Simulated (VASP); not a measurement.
Runs of VASP 6.6.1 on Mg. The structure is that of space group Fm-3m (No. 225), or close to it. The cells are those of the table. This isn't the form of Mg at room conditions, which is hcp.

| task | cell | cutoff (eV) | gap on the mesh (eV) | pressure (GPa) |
| --- | --- | --- | --- | --- |
| electric field gradients | a = 3.158 Å, angles 60.7°, 1 atom | 520 | none | -1.7 |
| electric field gradients | a = 3.158, b = 3.158, c = 3.174 Å, angles 59.8, 59.8, 60.3°, 1 atom | 520 | none | (b) |
| single point | a = 3.190, b = 3.190, c = 3.206 Å, angles 59.8, 59.8, 60.3°, 1 atom | 600 | none | -2.3 |
| single point | a = 3.158, b = 3.158, c = 3.142 Å, angles 60.2, 60.2, 59.7°, 1 atom | 600 | none | -1.0 |
| electric field gradients | a = 3.127, b = 3.127, c = 3.174 Å, angles 59.5, 59.5, 61.0°, 1 atom | 520 | none | -0.6 |
| electric field gradients | a = 3.190, b = 3.190, c = 3.174 Å, angles 60.2, 60.2, 59.7°, 1 atom | 520 | none | -2.0 |
| electric field gradients | a = 3.142, b = 3.142, c = 3.174 Å, angles 59.7, 59.7, 60.7°, 1 atom | 520 | none | -1.0 |
| single point | a = 3.236 Å, angles 60.0°, 1 atom | 600 | none | (a) |

Alike in all rows: level LDA; potentials or basis VASP PAW LDA potentials, release 64 (Mg); no spin polarisation; k mesh 16 × 16 × 16; smearing fermi-dirac 0.03 eV.

**Question.** Fill in the values left out.

**Answer.** (a) -3.4; (b) -1.3.

Caveats: the cell stands under tension (at least some runs).

A gap of «none» marks levels without a gap at the run's occupations.

Time and hardware: 8 timed runs behind this took 14 to 46 s of wall time each (median 24 s), on one MPI rank of various AMD EPYC and Intel Xeon processors. Launch command: `mpirun -np 1 vasp_std > vasp.out`. The hosts were shared with other jobs.
